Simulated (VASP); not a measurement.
# KBr (Pm-3m) in VASP: notebook, part 2 of 2

VASP 6.6.1. Earlier steps stand in the parts before.

### 3 Elastic constants, LDA

This run uses another cell than the first one, of 28.33 Å³/atom.

INCAR reads:

```
SYSTEM = KBr
  ALGO = Normal
  EDIFF = 1E-8
  ENCUT = 600
  IBRION = 6
  ISIF = 3
  ISMEAR = 0
  LASPH = .TRUE.
  LCHARG = .FALSE.
  LREAL = .FALSE.
  LWAVE = .FALSE.
  NELM = 60
  NFREE = 2
  NSW = 1
  POTIM = 0.015
  PREC = Accurate
  SIGMA = 0.01
```

KPOINTS reads:

```
k-points
0
G
  6 6 6
  0 0 0
```

POSCAR reads:

```
KBr
1.0
    3.8409000000      0.0000000000      0.0000000000
    0.0000000000      3.8409000000      0.0000000000
    0.0000000000      0.0000000000      3.8409000000
K Br
1 1
Direct
    0.0000000000      0.0000000000      0.0000000000
    0.5000000000      0.5000000000      0.5000000000
```

Potentials or basis: VASP PAW LDA potentials, release 64 (K_sv, Br).

Launch:

```bash
cat potpaw_LDA.64/K_sv/POTCAR potpaw_LDA.64/Br/POTCAR > POTCAR
mpirun -np 1 vasp_std > vasp.out
```

OUTCAR:

```text
SYSTEM = KBr
   EDIFF = 1E-8
   ENCUT = 600
   IBRION = 6
   ISIF = 3
   ISMEAR = 0
   LASPH = .TRUE.
   LREAL = .FALSE.
   NELM = 60
   NFREE = 2
   NSW = 1
   POTIM = 0.015
   PREC = Accurate

 ion  position               nearest neighbor table
   1  0.000  0.000  0.000-
   2  0.500  0.500  0.500-

  LATTYP: Found a simple cubic cell.
 ALAT       =     3.8409000000

  Lattice vectors:

 A1 = (   3.8409000000,   0.0000000000,   0.0000000000)
 A2 = (   0.0000000000,   3.8409000000,   0.0000000000)
 A3 = (   0.0000000000,   0.0000000000,   3.8409000000)

Analysis of symmetry for initial positions (statically):
=====================================================================
 Subroutine PRICEL returns:
 Original cell was already a primitive cell.

 Routine SETGRP: Setting up the symmetry group for a
 simple cubic supercell.

 Subroutine GETGRP returns: Found 48 space group operations
 (whereof 48 operations were pure point group operations)
 out of a pool of 48 trial point group operations.

The static configuration has the point symmetry O_h .

Analysis of symmetry for dynamics (positions and initial velocities):
=====================================================================
 Subroutine PRICEL returns:
 Original cell was already a primitive cell.

 Routine SETGRP: Setting up the symmetry group for a
 simple cubic supercell.

 Subroutine GETGRP returns: Found 48 space group operations
 (whereof 48 operations were pure point group operations)
 out of a pool of 48 trial point group operations.

The dynamic configuration has the point symmetry O_h .

 Subroutine INISYM returns: Found 48 space group operations
 (whereof 48 operations are pure point group operations),
 and found     1 'primitive' translations

----------------------------------------------------------------------------------------

                                     Primitive cell

  volume of cell :      56.6629

  direct lattice vectors                    reciprocal lattice vectors
     3.840900000  0.000000000  0.000000000     0.260355646  0.000000000  0.000000000
     0.000000000  3.840900000  0.000000000     0.000000000  0.260355646  0.000000000
     0.000000000  0.000000000  3.840900000     0.000000000  0.000000000  0.260355646

  length of vectors
     3.840900000  3.840900000  3.840900000     0.260355646  0.260355646  0.260355646

  position of ions in fractional coordinates (direct lattice)
     0.000000000  0.000000000  0.000000000
     0.500000000  0.500000000  0.500000000
[... 671 lines left out ...]
--------------------------------------- Ionic step       17  -------------------------------------------

 number of electron      16.0000002 magnetization

 Free energy of the ion-electron system (eV)
  ---------------------------------------------------
  ext. energy  EPLUGINS =         0.00000000
  ---------------------------------------------------
  free energy    TOTEN  =        -6.77649003 eV

  energy without entropy =       -6.77649003  energy(sigma->0) =       -6.77649003

 E-fermi :   0.0295     XC(G=0):  -8.9733

 val. band max:       -0.0666349037   @ k =   0.0000   0.5000   0.5000
 cond. band min:       3.9349418863   @ k =   0.0000   0.0000   0.0000
 fundamental gap:      4.0015767900
 Fermi energy:         0.0295405204

 k-point     1 :       0.0000    0.0000    0.0000
  band No.  band energies     occupation
      1     -28.1774      2.00000
      2     -13.2307      2.00000
      3     -11.8217      2.00000
      4     -11.8217      2.00000
      5     -11.8216      2.00000
      6      -0.3872      2.00000
      7      -0.3871      2.00000
      8      -0.3871      2.00000
      9       3.9349      0.00000
     10       5.2621      0.00000
     11       5.2628      0.00000
     12       9.7410      0.00000
[... 331 lines left out ...]
 k-point    24 :       0.0000    0.1667    0.1667
  band No.  band energies     occupation
      1     -28.1664      2.00000
      2     -13.2728      2.00000
      3     -11.8864      2.00000
      4     -11.8034      2.00000
      5     -11.7040      2.00000
      6      -1.2169      2.00000
      7      -0.8664      2.00000
      8      -0.3741      2.00000
      9       5.2000      0.00000
     10       5.9455      0.00000
     11       6.4220      0.00000
     12       9.1288      0.00000

 [... further k-points ...]

------------------------ aborting loop because EDIFF is reached ----------------------------------------

  FORCE on cell =-STRESS in cart. coord.  units (eV):
  Direction    XX          YY          ZZ          XY          YZ          ZX
  --------------------------------------------------------------------------------------
  -------------------------------------------------------------------------------------
  Total       -0.0435509     -0.0430669     -0.0430669      0.0000000      0.0000000      0.0000000
  in kB       -1.2314275     -1.2177428     -1.2177428      0.0000000      0.0000000      0.0000000
  external PRESSURE =      -1.2223043 kB  Pullay stress =       0.0000000 kB
[... 17 lines left out ...]
  FREE ENERGIE OF THE ION-ELECTRON SYSTEM (eV)
  ---------------------------------------------------
  free  energy   TOTEN  =        -6.7764900316 eV

  energy  without entropy=       -6.7764900316  energy(sigma->0) =       -6.77649003

 INTERNAL STRAIN TENSORS FROM STRAINED CELLS
 ============================================

 INTERNAL STRAIN TENSOR FOR ION    1 for displacements in x,y,z  (eV/Angst):
          X           Y           Z          XY          YZ          ZX
  --------------------------------------------------------------------------------
  x     0.00000     0.00000     0.00000     0.00000     0.00000     0.00000
  y     0.00000     0.00000     0.00000     0.00000     0.00000     0.00000
  z     0.00000     0.00000     0.00000     0.00000     0.00000     0.00000

 INTERNAL STRAIN TENSORS FROM DISPLACED ATOMS
 ============================================

 INTERNAL STRAIN TENSOR FOR ION    1 for displacements in x,y,z  (eV/Angst):
          X           Y           Z          XY          YZ          ZX
  --------------------------------------------------------------------------------
  x     0.00000     0.00000     0.00000     0.00000     0.00000     0.00000
  y     0.00000     0.00000     0.00000     0.00000     0.00000     0.00000
  z     0.00000     0.00000     0.00000     0.00000     0.00000     0.00000

 INTERNAL STRAIN TENSOR FOR ION    2 for displacements in x,y,z  (eV/Angst):
          X           Y           Z          XY          YZ          ZX
  --------------------------------------------------------------------------------
  x     0.00000     0.00000     0.00000     0.00000     0.00000     0.00000
  y     0.00000     0.00000     0.00000     0.00000     0.00000     0.00000
  z     0.00000     0.00000     0.00000     0.00000     0.00000     0.00000

 Eigenvectors and eigenvalues of the dynamical matrix
 ----------------------------------------------------

   1 f  =    3.136654 THz    19.708180 2PiTHz  104.627523 cm-1    12.972154 meV
             X         Y         Z           dx          dy          dz
      0.000000  0.000000  0.000000    -0.000000   -0.000000   -0.819140
      1.920450  1.920450  1.920450     0.000000    0.000000    0.573593
[... 21 lines left out ...]
   6 f/i=    0.001535 THz     0.009644 2PiTHz    0.051200 cm-1     0.006348 meV
             X         Y         Z           dx          dy          dz
      0.000000  0.000000  0.000000    -0.573593    0.000000   -0.000000
      1.920450  1.920450  1.920450    -0.819140   -0.000000    0.000000

--------------------------------------------------------------------------------------------------------

 ELASTIC MODULI CONTR FROM IONIC RELAXATION (kBar)
 Direction    XX          YY          ZZ          XY          YZ          ZX
 --------------------------------------------------------------------------------
 XX           0.0000      0.0000      0.0000      0.0000      0.0000      0.0000
 YY           0.0000      0.0000      0.0000      0.0000      0.0000      0.0000
 ZZ           0.0000      0.0000      0.0000      0.0000      0.0000      0.0000
 XY           0.0000      0.0000      0.0000      0.0000      0.0000      0.0000
 YZ           0.0000      0.0000      0.0000      0.0000      0.0000      0.0000
 ZX           0.0000      0.0000      0.0000      0.0000      0.0000      0.0000
 --------------------------------------------------------------------------------

 TOTAL ELASTIC MODULI (kBar)
 Direction    XX          YY          ZZ          XY          YZ          ZX
 --------------------------------------------------------------------------------
 XX         524.5019     93.9413     93.9413     -0.0000      0.0000      0.0000
 YY          93.9413    524.5019     93.9413      0.0000      0.0000      0.0000
 ZZ          93.9413     93.9413    524.5019      0.0000      0.0000     -0.0000
 XY          -0.0000      0.0000      0.0000     86.6702      0.0000      0.0000
 YZ           0.0000      0.0000      0.0000      0.0000     86.6702      0.0000
 ZX           0.0000      0.0000     -0.0000      0.0000      0.0000     86.6702
 --------------------------------------------------------------------------------
```

stdout:

```text
POSCAR found type information on POSCAR K Br
 POSCAR found :  2 types and       2 ions
 scaLAPACK will be used
 LDA part: xc-table for (Slater(with rela. corr.)+CA(PZ))
 , standard interpolation
 POSCAR, INCAR and KPOINTS ok, starting setup
 FFT: planning ... GRIDC
 FFT: planning ... GRID_SOFT
 FFT: planning ... GRID
 WAVECAR not read
 entering main loop
 Found     2 degrees of freedom:
 Adding 6 more for cell shape distortion
 Finite differences POTIM= 0.01500 DOF=   8
 bond charge predicted
 Finite differences progress:
 bond charge predicted
 Finite differences progress:
 bond charge predicted
 Finite differences progress:
 bond charge predicted
 Finite differences progress:
 bond charge predicted
 Finite differences progress:
 bond charge predicted
 Finite differences progress:
 bond charge predicted
 Finite differences progress:
 bond charge predicted
 Finite differences progress:
 bond charge predicted
 Finite differences progress:
 bond charge predicted
 Finite differences progress:
 bond charge predicted
 Finite differences progress:
 bond charge predicted
 Finite differences progress:
 bond charge predicted
 Finite differences progress:
 bond charge predicted
 Finite differences progress:
 bond charge predicted
 Finite differences progress:
 bond charge predicted
 Finite differences progress:
```

It took 5.7 min on 1 thread of AMD EPYC 7R13 (Zen 3), shared host; peak memory 0.22 GiB.

What came out:

| Item | Value |
| --- | --- |
| Elastic constants C11, C12, C44 | 52, 9, 9 GPa |
| Voigt bulk modulus | 24 GPa |
| Highest phonon frequency at Γ, LO-TO splitting left out | 105 cm⁻¹ |

Phonon frequencies in cm⁻¹ (negative: imaginary):
| q point | frequencies |
| --- | --- |
| (0.000, 0.000, 0.000) | 0 0 0 105 105 105 |

Elastic tensor in Voigt notation (GPa, in the Cartesian axes of the cell as first typed):
```
52  9  9  0  0  0
 9 52  9  0  0  0
 9  9 52  0  0  0
 0  0  0  9  0  0
 0  0  0  0  9  0
 0  0  0  0  0  9
```

Clamped-ion elastic tensor (GPa):
```
52  9  9  0  0  0
 9 52  9  0  0  0
 9  9 52  0  0  0
 0  0  0  9  0  0
 0  0  0  0  9  0
 0  0  0  0  0  9
```

Pressure term: the cell is under a tension of 0.12 GPa (a pressure of −0.12 GPa), the mean of the first three numbers on the first "in kB" line of OUTCAR. That line isn't among those quoted here. By the convention of its IBRION = 6 tables, VASP leaves the pressure out of the nine constants of the upper-left block (C11, C12, …, C33). The slopes of stress against strain, which give the moduli and decide stability, include it. So 0.12 GPa was taken from those nine, and the others, such as C44, are unchanged. The table in the OUTCAR excerpt is as VASP printed it.

### 4 Elastic constants, LDA

This run uses another cell than the first one, of 30.05 Å³/atom.

INCAR reads:

```
PREC = Accurate
ENCUT = 600
EDIFF = 1E-8
ISMEAR = 0
SIGMA = 0.01
LREAL = False
LASPH = True
NELM = 60
ALGO = Normal
ISIF = 3
LWAVE = False
LCHARG = False
GGA = CA
NBANDS = 15
IBRION = 6
NFREE = 2
POTIM = 0.015
NSW = 1
```

KPOINTS reads:

```
Automatic mesh
0
Gamma
  6 6 6
```

POSCAR reads:

```
KBr
1.0
    3.9172000000      0.0000000000      0.0000000000
    0.0000000000      3.9172000000      0.0000000000
    0.0000000000      0.0000000000      3.9172000000
K Br
1 1
Direct
    0.0000000000      0.0000000000      0.0000000000
    0.5000000000      0.5000000000      0.5000000000
```

Potentials or basis: VASP PAW LDA potentials, release 64 (K_sv, Br).

Launch:

```bash
cat potpaw_LDA.64/K_sv/POTCAR potpaw_LDA.64/Br/POTCAR > POTCAR
mpirun -np 1 vasp_std > vasp.out
```

OUTCAR:

```text
PREC = Accurate
   ENCUT = 600
   EDIFF = 1E-8
   ISMEAR = 0
   LREAL = False
   LASPH = True
   NELM = 60
   ISIF = 3
   GGA = CA
   IBRION = 6
   NFREE = 2
   POTIM = 0.015
   NSW = 1

 ion  position               nearest neighbor table
   1  0.000  0.000  0.000-
   2  0.500  0.500  0.500-

  LATTYP: Found a simple cubic cell.
 ALAT       =     3.9172000000

  Lattice vectors:

 A1 = (   3.9172000000,   0.0000000000,   0.0000000000)
 A2 = (   0.0000000000,   3.9172000000,   0.0000000000)
 A3 = (   0.0000000000,   0.0000000000,   3.9172000000)

Analysis of symmetry for initial positions (statically):
=====================================================================
 Subroutine PRICEL returns:
 Original cell was already a primitive cell.

 Routine SETGRP: Setting up the symmetry group for a
 simple cubic supercell.

 Subroutine GETGRP returns: Found 48 space group operations
 (whereof 48 operations were pure point group operations)
 out of a pool of 48 trial point group operations.

The static configuration has the point symmetry O_h .

Analysis of symmetry for dynamics (positions and initial velocities):
=====================================================================
[... 794 lines left out ...]
  Total       -0.4965716     -0.4965442     -0.4965442     -0.0000000     -0.0000000      0.0000000
  in kB      -13.2362584    -13.2355279    -13.2355279     -0.0000000     -0.0000000      0.0000000
  external PRESSURE =     -13.2357714 kB  Pullay stress =       0.0000000 kB
[... 17 lines left out ...]
  FREE ENERGIE OF THE ION-ELECTRON SYSTEM (eV)
  ---------------------------------------------------
  free  energy   TOTEN  =        -6.7603385675 eV

  energy  without entropy=       -6.7603385675  energy(sigma->0) =       -6.76033857

 INTERNAL STRAIN TENSORS FROM STRAINED CELLS
 ============================================

 INTERNAL STRAIN TENSOR FOR ION    1 for displacements in x,y,z  (eV/Angst):
          X           Y           Z          XY          YZ          ZX
  --------------------------------------------------------------------------------
  x     0.00000     0.00000     0.00000     0.00000     0.00000     0.00000
  y     0.00000     0.00000     0.00000     0.00000     0.00000     0.00000
  z     0.00000     0.00000     0.00000     0.00000     0.00000     0.00000

 INTERNAL STRAIN TENSORS FROM DISPLACED ATOMS
 ============================================

 INTERNAL STRAIN TENSOR FOR ION    1 for displacements in x,y,z  (eV/Angst):
          X           Y           Z          XY          YZ          ZX
  --------------------------------------------------------------------------------
  x     0.00000     0.00000     0.00000     0.00000     0.00000     0.00000
  y     0.00000     0.00000     0.00000     0.00000     0.00000     0.00000
  z     0.00000     0.00000     0.00000     0.00000     0.00000     0.00000

 INTERNAL STRAIN TENSOR FOR ION    2 for displacements in x,y,z  (eV/Angst):
          X           Y           Z          XY          YZ          ZX
  --------------------------------------------------------------------------------
  x     0.00000     0.00000     0.00000     0.00000     0.00000     0.00000
  y     0.00000     0.00000     0.00000     0.00000     0.00000     0.00000
  z     0.00000     0.00000     0.00000     0.00000     0.00000     0.00000

 Eigenvectors and eigenvalues of the dynamical matrix
 ----------------------------------------------------

   1 f  =    2.581664 THz    16.221076 2PiTHz   86.115057 cm-1    10.676901 meV
             X         Y         Z           dx          dy          dz
      0.000000  0.000000  0.000000     0.317837    0.754962    0.000000
      1.958600  1.958600  1.958600    -0.222563   -0.528657   -0.000000
[... 21 lines left out ...]
   6 f/i=    0.001273 THz     0.008000 2PiTHz    0.042470 cm-1     0.005266 meV
             X         Y         Z           dx          dy          dz
      0.000000  0.000000  0.000000    -0.004377   -0.094940    0.565667
      1.958600  1.958600  1.958600    -0.006251   -0.135582    0.807816

--------------------------------------------------------------------------------------------------------

 ELASTIC MODULI CONTR FROM IONIC RELAXATION (kBar)
 Direction    XX          YY          ZZ          XY          YZ          ZX
 --------------------------------------------------------------------------------
 XX           0.0000      0.0000      0.0000      0.0000      0.0000      0.0000
 YY           0.0000      0.0000      0.0000      0.0000      0.0000      0.0000
 ZZ           0.0000      0.0000      0.0000      0.0000      0.0000      0.0000
 XY           0.0000      0.0000      0.0000      0.0000      0.0000      0.0000
 YZ           0.0000      0.0000      0.0000      0.0000      0.0000      0.0000
 ZX           0.0000      0.0000      0.0000      0.0000      0.0000      0.0000
 --------------------------------------------------------------------------------

 TOTAL ELASTIC MODULI (kBar)
 Direction    XX          YY          ZZ          XY          YZ          ZX
 --------------------------------------------------------------------------------
 XX         450.0373     55.2264     55.2264     -0.0000      0.0000     -0.0000
 YY          55.2264    450.0373     55.2264      0.0000      0.0000     -0.0000
 ZZ          55.2264     55.2264    450.0373     -0.0000      0.0000     -0.0000
 XY          -0.0000      0.0000     -0.0000     52.3824      0.0000      0.0000
 YZ           0.0000      0.0000      0.0000      0.0000     52.3824      0.0000
 ZX          -0.0000     -0.0000     -0.0000      0.0000      0.0000     52.3824
 --------------------------------------------------------------------------------
```

OSZICAR:

```text
N       E                     dE             d eps       ncg     rms          rms(c)
DAV:   1     0.108911713414E+03    0.10891E+03   -0.75992E+03   600   0.107E+03
DAV:   2    -0.495618714807E+00   -0.10941E+03   -0.10017E+03   747   0.254E+02
DAV:   3    -0.671087911832E+01   -0.62153E+01   -0.61811E+01   831   0.523E+01
[... 189 lines left out ...]
DAV:   3    -0.676036740801E+01    0.42770E-04   -0.27344E-04  1533   0.922E-02    0.602E-02
DAV:   4    -0.676033766616E+01    0.29742E-04   -0.11149E-04  1522   0.567E-02    0.187E-02
DAV:   5    -0.676033871448E+01   -0.10483E-05   -0.15781E-05  1459   0.211E-02    0.386E-03
DAV:   6    -0.676033859879E+01    0.11569E-06   -0.73404E-07  1654   0.526E-03    0.404E-03
DAV:   7    -0.676033856643E+01    0.32359E-07   -0.73514E-08  1562   0.183E-03    0.197E-03
DAV:   8    -0.676033856754E+01   -0.11137E-08   -0.41945E-08  1403   0.981E-04
  17 F= -.67603386E+01 E0= -.67603386E+01  d E =-.343365E-95
```

Run time: 7.6 min. Hardware: 1 thread of AMD EPYC 7R13 (Zen 3), shared host; peak memory 0.24 GiB.

Results:

```yaml
Elastic_constants_C11_C12_C44: 44, 4, 5 GPa
Voigt_bulk_modulus: 17 GPa
Highest_phonon_frequency_at_Γ_LO-TO_splitting_left_out: 86 cm⁻¹
```

Phonon frequencies in cm⁻¹ (negative: imaginary):
```
              q point     frequencies
(0.000, 0.000, 0.000)  0 0 0 86 86 86
```

Elastic tensor in Voigt notation (GPa, in the Cartesian axes of the cell as first typed):
```
44  4  4  0  0  0
 4 44  4  0  0  0
 4  4 44  0  0  0
 0  0  0  5  0  0
 0  0  0  0  5  0
 0  0  0  0  0  5
```

Clamped-ion elastic tensor (GPa):
```
44  4  4  0  0  0
 4 44  4  0  0  0
 4  4 44  0  0  0
 0  0  0  5  0  0
 0  0  0  0  5  0
 0  0  0  0  0  5
```

Pressure term: here the cell is under a tension of 1.3 GPa (a pressure of −1.3 GPa), so 1.3 GPa was taken from the nine constants of the upper-left block (C11, C12, …, C33). The stress quoted in this step is from later in the run. That makes C11 44 GPa in place of 45, and the Voigt bulk modulus 17 GPa in place of 19. The table in the OUTCAR excerpt is as VASP printed it.

Caveat: the cell is under stress, which shifts elastic constants.
